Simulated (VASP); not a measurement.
# SnSe2 (C2/m) in VASP: a series of runs

Runs on SnSe2. Level: PBE. Tasks: single point.

Everything below comes from runs of VASP 6.6.1. Logs are shortened: lines on timing, memory, paths and dates and some standing lists are left out, and cuts for length are marked.

## Step 1: The cell of the first run

The structure is monoclinic, space group C2/m (No. 12). Conventional cell: a = 7.343 Å, b = 3.811 Å, c = 6.137 Å, α = 90.00°, β = 90.00°, γ = 90.00°. Sn (site symmetry 2/m) has 6 Se at 2.74 to 2.89 Å within 3.6 Å. Se (site symmetry m) has 3 Sn at 2.74 to 2.89 Å within 3.6 Å.

## Step 2: Single point, PBE (strain +0.1125 x Voigt [0, 1, 0, 0, 0, 0])

The input, INCAR:

```
SYSTEM = SnSe2
ALGO = Normal
EDIFF = 1E-6
ENCUT = 520
GGA = PE
ISIF = 2
ISMEAR = 0
LASPH = .True.
LCHARG = .True.
LELF = .True.
LREAL = .False.
LVHAR = .True.
LWAVE = .False.
NBANDS = 20
NELM = 60
PREC = Accurate
SIGMA = 0.05
```

The input, KPOINTS:

```
k-points
0
Gamma
  12 12 6
  0 0 0
```

The input, POSCAR:

```
SnSe2
1.0
    3.8109987816      0.0000000000      0.0000000000
   -1.9054993908      3.6717192065      0.0000000000
    0.0000000000      0.0000000000      6.1370000000
Sn Se
1 2
Direct
    0.0000000000      0.0000000000      0.0000000000
    0.3333333333      0.6666666667      0.2500000000
    0.6666666667      0.3333333333      0.7500000000
```

Potentials or basis: VASP PAW PBE potentials, release 64 (Sn_d, Se).

Launch:

```console
$ cat potpaw_PBE.64/Sn_d/POTCAR potpaw_PBE.64/Se/POTCAR > POTCAR
$ mpirun -np 1 vasp_std > vasp.out
```

OUTCAR:

```text
SYSTEM = SnSe2
   EDIFF = 1E-6
   ENCUT = 520
   GGA = PE
   ISIF = 2
   ISMEAR = 0
   LASPH = .True.
   LREAL = .False.
   NELM = 60
   PREC = Accurate

 ion  position               nearest neighbor table
   1  0.000  0.000  0.000-   2 2.74   3 2.74   3 2.74   2 2.74   3 2.89   2 2.89
   2  0.333  0.667  0.250-   1 2.74   1 2.74   1 2.89
   3  0.667  0.333  0.750-   1 2.74   1 2.74   1 2.89

  LATTYP: Found a base centered orthorhombic cell.
 ALAT       =     3.8109987816
 B/A-ratio  =     1.9269065234
 C/A-ratio  =     1.6103390087

  Lattice vectors:

 A1 = (   1.9054993908,  -3.6717192065,   0.0000000000)
 A2 = (   1.9054993908,   3.6717192065,   0.0000000000)
 A3 = (   0.0000000000,   0.0000000000,   6.1370000000)

Analysis of symmetry for initial positions (statically):
=====================================================================
 Subroutine PRICEL returns:
 Original cell was already a primitive cell.

 Routine SETGRP: Setting up the symmetry group for a
 base centered orthorhombic supercell.

 Subroutine GETGRP returns: Found  4 space group operations
 (whereof  4 operations were pure point group operations)
 out of a pool of  8 trial point group operations.

The static configuration has the point symmetry C_2h.

Analysis of symmetry for dynamics (positions and initial velocities):
=====================================================================
 Subroutine PRICEL returns:
 Original cell was already a primitive cell.

 Routine SETGRP: Setting up the symmetry group for a
 base centered orthorhombic supercell.

 Subroutine GETGRP returns: Found  4 space group operations
 (whereof  4 operations were pure point group operations)
 out of a pool of  8 trial point group operations.

The dynamic configuration has the point symmetry C_2h.

 Subroutine INISYM returns: Found  4 space group operations
 (whereof  4 operations are pure point group operations),
 and found     1 'primitive' translations

----------------------------------------------------------------------------------------

                                     Primitive cell

  volume of cell :      85.8745

  direct lattice vectors                    reciprocal lattice vectors
[... 83 lines left out ...]
   ISPIN  =      1    spin polarized calculation?
   LNONCOLLINEAR =      F non collinear calculations
   LSORBIT =      F    spin-orbit coupling
   LASPH  =      T    aspherical Exc in radial PAW
   ENCUT  =  520.0 eV  38.22 Ry    6.18 a.u.   7.09  7.69 11.41*2*pi/ulx,y,z
   NELM   =     60;   NELMIN=  2; NELMDL= -5     # of ELM steps
   EDIFF  = 0.1E-05   stopping-criterion for ELM
   LREAL  =      F    real-space projection
   EDIFFG = 0.1E-04   stopping-criterion for IOM
   NSW    =      0    number of steps for IOM
   IBRION =     -1    ionic relax: 0-MD 1-quasi-New 2-CG
   NFREE  =      0    steps in history (QN), initial steepest desc. (CG)
   ISIF   =      2    stress and relaxation
   ISYM   =      2    0-nonsym 1-usesym 2-fastsym
   POTIM  = 0.5000    time-step for ionic-motion
   TEBEG  =    0.0;   TEEND  =   0.0 temperature during run
   PSTRESS=    0.0 pullay stress
   NELECT =      26.0000    total number of electrons
   NUPDOWN=      -1.0000    fix difference up-down
   EMIN   =  10.00;   EMAX   =-10.00  energy-range for DOS
   EFERMI =   0.00;   METHOD = LEGACY
   ISMEAR =     0;   SIGMA  =   0.05  broadening in eV -4-tet -1-fermi 0-gaus
   EFERMI_NEDOS =   21; number of points for ismear=-14 and -15
   IALGO  =     38    algorithm
   IMIX   =      4    mixing-type and parameters
     AMIX     =   0.40;   BMIX     =  1.00
     AMIX_MAG =   1.60;   BMIX_MAG =  1.00
  volume/ion in A,a.u.               =      28.62       193.17
  Fermi-wavevector in a.u.,A,eV,Ry     =   1.099287  2.077351 16.441719  1.208432
  Thomas-Fermi vector in A             =   2.235679
   LORBIT       =      0    0 simple, 1 ext, 2 COOP (PROOUT), +10 PAW based schemes
   GGA     = PE    functional components
   LHFCALC =     F    Hartree Fock is set to
   AEXX    =    0.0000 exact exchange contribution
   IVDW    =     0    specifies the selected vdW correction
   LEPSILON=     F    determine dielectric tensor
   LRPA    =     F    only Hartree local field effects (RPA)
 non-spin polarized calculation
 Gauss-broadening in eV      SIGMA  =   0.05
  energy-cutoff  :      520.00
  volume of cell :       85.87
 maximum number of plane-waves:      2332
   NGX = 15   NGY = 15   NGZ = 23

 number of electron      26.0000001 magnetization

 Free energy of the ion-electron system (eV)
  ---------------------------------------------------
  ext. energy  EPLUGINS =         0.00000000
  ---------------------------------------------------
  free energy    TOTEN  =       -11.70374775 eV

  energy without entropy =      -11.70374007  energy(sigma->0) =      -11.70374391

 E-fermi :   3.4930     XC(G=0):  -8.9921

 val. band max:        3.3987496153   @ k =   0.0000   0.0000   0.0000
 cond. band min:       3.5889536211   @ k =  -0.4167  -0.0000   0.3333
 fundamental gap:      0.1902040058
 Fermi energy:         3.4930018459

 k-point     1 :       0.0000    0.0000    0.0000
  band No.  band energies     occupation
      1     -18.1128      2.00000
      2     -18.0748      2.00000
      3     -18.0715      2.00000
      4     -18.0644      2.00000
      5     -18.0418      2.00000
      6     -10.1376      2.00000
[... 541 lines left out ...]
     19      11.6544      0.00000
     20      12.8716      0.00000

 [... further k-points ...]

------------------------ aborting loop because EDIFF is reached ----------------------------------------

  FORCE on cell =-STRESS in cart. coord.  units (eV):
  Direction    XX          YY          ZZ          XY          YZ          ZX
  --------------------------------------------------------------------------------------
  -------------------------------------------------------------------------------------
  Total        0.4488840     -3.0187207      0.4713731      0.0000000      0.1867328      0.0000000
  in kB        8.3749137    -56.3208397      8.7944959      0.0000000      3.4839097      0.0000000
  external PRESSURE =     -13.0504767 kB  Pullay stress =       0.0000000 kB

 VOLUME and BASIS-vectors are now :
 -----------------------------------------------------------------------------
  energy-cutoff  :      520.00
  volume of cell :       85.87
      direct lattice vectors                 reciprocal lattice vectors
     3.810998782  0.000000000  0.000000000     0.262398405  0.136175991  0.000000000
    -1.905499391  3.671719207  0.000000000     0.000000000  0.272351981  0.000000000
     0.000000000  0.000000000  6.137000000     0.000000000  0.000000000  0.162946065

 POSITION                                       TOTAL-FORCE (eV/Angst)
 -----------------------------------------------------------------------------------
      0.00000      0.00000      0.00000         0.000000      0.000000      0.000000
     -0.00000      2.44781      1.53425        -0.000000      0.039189      0.084392
      1.90550      1.22391      4.60275         0.000000     -0.039189     -0.084392
 -----------------------------------------------------------------------------------
    total drift:                               -0.000000     -0.000000     -0.000000

  FREE ENERGIE OF THE ION-ELECTRON SYSTEM (eV)
  ---------------------------------------------------
  free  energy   TOTEN  =       -11.7037477488 eV

  energy  without entropy=      -11.7037400692  energy(sigma->0) =      -11.70374391
```

OSZICAR:

```text
N       E                     dE             d eps       ncg     rms          rms(c)
DAV:   1     0.203338180522E+03    0.20334E+03   -0.12036E+04  9856   0.142E+03
DAV:   2     0.118764972743E+02   -0.19146E+03   -0.18454E+03 10336   0.373E+02
DAV:   3    -0.111585349752E+02   -0.23035E+02   -0.22514E+02 11924   0.113E+02
DAV:   4    -0.119805440684E+02   -0.82201E+00   -0.82062E+00 11448   0.227E+01
DAV:   5    -0.120009835348E+02   -0.20439E-01   -0.20438E-01 13440   0.374E+00    0.449E+00
DAV:   6    -0.117158065933E+02    0.28518E+00   -0.63964E-01 13960   0.747E+00    0.287E+00
DAV:   7    -0.117027430082E+02    0.13064E-01   -0.15497E-01 11080   0.226E+00    0.104E+00
DAV:   8    -0.117030728091E+02   -0.32980E-03   -0.12440E-02 11620   0.102E+00    0.259E-01
DAV:   9    -0.117036811493E+02   -0.60834E-03   -0.17758E-03 11004   0.342E-01    0.808E-02
DAV:  10    -0.117037132035E+02   -0.32054E-04   -0.18966E-04 11960   0.993E-02    0.295E-02
DAV:  11    -0.117037472270E+02   -0.34024E-04   -0.46223E-05 10716   0.427E-02    0.142E-02
DAV:  12    -0.117037477488E+02   -0.52183E-06   -0.31625E-06 11800   0.107E-02
   1 F= -.11703748E+02 E0= -.11703744E+02  d E =-.767960E-05
```

Wall time 4.9 min (1 thread of Intel Xeon 8259CL, shared host); peak memory 0.5 GiB.

Results:

| Item | Value |
| --- | --- |
| Free energy | -11.7037 eV |
| Pressure | -1.3 GPa |
| Largest force | 0.093 eV/Å |
| Band gap on the k mesh | 0.19 eV (least direct gap 0.20 eV) |

Forces on the atoms (eV/Å):
```
Sn   0.000  0.000  0.000
Se   0.000  0.039  0.084
Se   0.000 -0.039 -0.084
```

Levels at points of the mesh, in eV from the valence-band top:
| k point | band 11 | band 12 | band 13 | band 14 | band 15 | band 16 |
| --- | --- | --- | --- | --- | --- | --- |
| (0.00, 0.00, 0.00) | -0.84 | -0.55 | 0.00 | 0.20 | 2.02 | 3.95 |
| (0.50, 0.00, 0.00) | -2.45 | -1.19 | -0.72 | 0.43 | 3.02 | 4.61 |
| (0.00, 0.50, 0.00) | -2.21 | -1.27 | -0.19 | 1.29 | 3.96 | 5.39 |
| (0.00, 0.00, 0.50) | -0.94 | -0.94 | -0.39 | 1.54 | 1.92 | 3.66 |
| (0.50, 0.00, 0.50) | -1.79 | -1.19 | -1.06 | 0.47 | 3.62 | 4.72 |
| (0.00, 0.50, 0.50) | -1.95 | -0.81 | -0.56 | 0.75 | 4.23 | 4.74 |

Caveat: the cell differs from its parent crystal (strain +0.1125 x Voigt [0, 1, 0, 0, 0, 0]); the stress differs along the axes, from -6 to 1 GPa; semilocal functionals underestimate gaps, and a narrow one can read as zero; spin-orbit coupling is left out, which moves the levels of the heavy elements; this functional lacks dispersion, which binds layers or chains, so the pressure and a relaxed spacing across them are unreliable.

## Step 3: Single point, PBE (strain +0.1312 x Voigt [0, 1, 0, 0, 0, 0])

The input, INCAR:

```
SYSTEM = SnSe2
PREC = Accurate
ENCUT = 520
EDIFF = 1E-6
ISMEAR = 0
SIGMA = 0.05
LREAL = .False.
LASPH = .True.
NELM = 80
ALGO = Normal
ISIF = 2
LWAVE = .False.
LCHARG = .True.
GGA = PE
LELF = .True.
LVHAR = .True.
NBANDS = 20
```

The input, KPOINTS:

```
regular mesh
0
Gamma
  12 12 6
  0 0 0
```

Changes to POSCAR since step 2:

```diff
@@ -3,3 +3,3 @@
     3.8109987816      0.0000000000      0.0000000000
-   -1.9054993908      3.6717192065      0.0000000000
+   -1.9054993908      3.7334370934      0.0000000000
     0.0000000000      0.0000000000      6.1370000000
```

Potentials or basis: VASP PAW PBE potentials, release 64 (Sn_d, Se).

Launch:

```console
$ cat potpaw_PBE.64/Sn_d/POTCAR potpaw_PBE.64/Se/POTCAR > POTCAR
$ mpirun -np 1 vasp_std > vasp.out
```

Wall time 5.1 min (1 thread of Intel Xeon 8259CL, shared host); peak memory 0.51 GiB.

The run converged. Its results:

```yaml
Free_energy: -11.6481 eV
Pressure: -2.0 GPa
Largest_force: 0.076 eV/Å
Band_gap_on_the_k_mesh: 0.09 eV
```

Forces on the atoms (eV/Å):
```
Sn   0.000  0.000  0.000
Se   0.000  0.076  0.004
Se   0.000 -0.076 -0.004
```

Stress tensor (GPa, compression positive):
```
 0.43  0.00  0.00
 0.00 -6.72  0.59
 0.00  0.59  0.25
```

Levels at points of the mesh, in eV from the valence-band top:
```
           k point  band 9  band 10  band 11  band 12  band 13  band 14  band 15  band 16  band 17  band 18
(0.00, 0.00, 0.00)   -1.41    -1.24    -0.85    -0.57     0.00     0.09     1.86     3.91     4.47     7.60
(0.50, 0.00, 0.00)   -4.06    -3.19    -2.39    -1.19    -0.77     0.33     2.92     4.49     5.23     6.66
(0.00, 0.50, 0.00)   -3.97    -2.95    -2.15    -1.27    -0.18     1.30     3.97     5.36     5.50     6.25
(0.00, 0.00, 0.50)   -2.11    -1.13    -1.04    -0.95    -0.40     1.43     1.76     3.61     4.18     7.09
(0.50, 0.00, 0.50)   -4.53    -2.94    -1.75    -1.24    -1.09     0.41     3.51     4.70     5.33     6.07
(0.00, 0.50, 0.50)   -4.43    -1.97    -1.94    -0.80    -0.54     0.72     4.22     4.71     5.88     5.94
```

Caveat: the cell differs from its parent crystal (strain +0.1312 x Voigt [0, 1, 0, 0, 0, 0]); the stress differs along the axes, from -7 to 0 GPa; semilocal functionals underestimate gaps, and a narrow one can read as zero; spin-orbit coupling is left out, which moves the levels of the heavy elements; this functional lacks dispersion, which binds layers or chains, so the pressure and a relaxed spacing across them are unreliable. A k mesh can miss the band edges.
